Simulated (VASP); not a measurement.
Wanted: the native input for a VASP 6.6.1 run.

```yaml
Task: single point
Functional: r2SCAN
Potentials_or_basis: VASP PAW PBE potentials, release 64 (Zn)
Cutoff: 550 eV
k_mesh: 17 × 17 × 8
Occupations: fermi-dirac, width 0.1 eV
Spin: no spin polarisation
Dipole_correction: no
Further_INCAR_settings: ALGO = Normal; EDIFF = 1e-06; NBANDS = 19
```

Zn:

```
Zn
1.0
    -2.01872    1.68906    1.35557
     1.68906   -2.01872    1.35557
     3.42051    3.42051   -1.95933
Zn
2
Direct
  0.94970 0.05030 0.00000
  0.80030 0.19970 0.50000
```

These files were run (other wordings do the same):

POSCAR

```
Zn
1.0
   -2.0187165671      1.6890644292      1.3555725579
    1.6890644292     -2.0187165671      1.3555725579
    3.4205141390      3.4205141390     -1.9593310523
Zn
2
Direct
    0.9496996301      0.0503003699      1.0000000000
    0.8003003699      0.1996996301      0.5000000000
```

INCAR.step1

```
ALGO = Normal
EDIFF = 1E-5
ENCUT = 550
GGA = PE
GGA_COMPAT = F
ISMEAR = -1
LASPH = T
LCHARG = F
LREAL = F
LWAVE = T
NBANDS = 19
NELM = 120
PREC = Accurate
SIGMA = 0.1
```

INCAR.step2

```
ALGO = Normal
EDIFF = 1E-6
ENCUT = 550
GGA_COMPAT = F
ISIF = 2
ISMEAR = -1
ISTART = 1
LASPH = T
LCHARG = F
LMIXTAU = T
LREAL = F
LWAVE = F
METAGGA = R2SCAN
NBANDS = 19
NELM = 120
PREC = Accurate
SIGMA = 0.1
```

KPOINTS

```
k-points
0
Gamma
  17 17 8
```

Potentials or basis: VASP PAW PBE potentials, release 64 (Zn).

The run is started by

```bash
$ cat potpaw_PBE.64/Zn/POTCAR > POTCAR
$ cp INCAR.step1 INCAR
$ mpirun -np 1 vasp_std > vasp.out
$ cp INCAR.step2 INCAR
$ mpirun -np 1 vasp_std > vasp.out
```

Results of the run:

```yaml
Pressure: -7.4 GPa
Largest_force: 0.047 eV/Å
Band_gap_on_the_k_mesh: zero (bands 12 and 13 overlap by 2.65 eV)
```

Caveat: the cell stands under tension; the PAW data sets were made with another functional, which shifts forces and pressure a little.

It took 25 min on 1 thread of Intel Xeon 8259CL (shared host), peak memory 0.43 GiB.
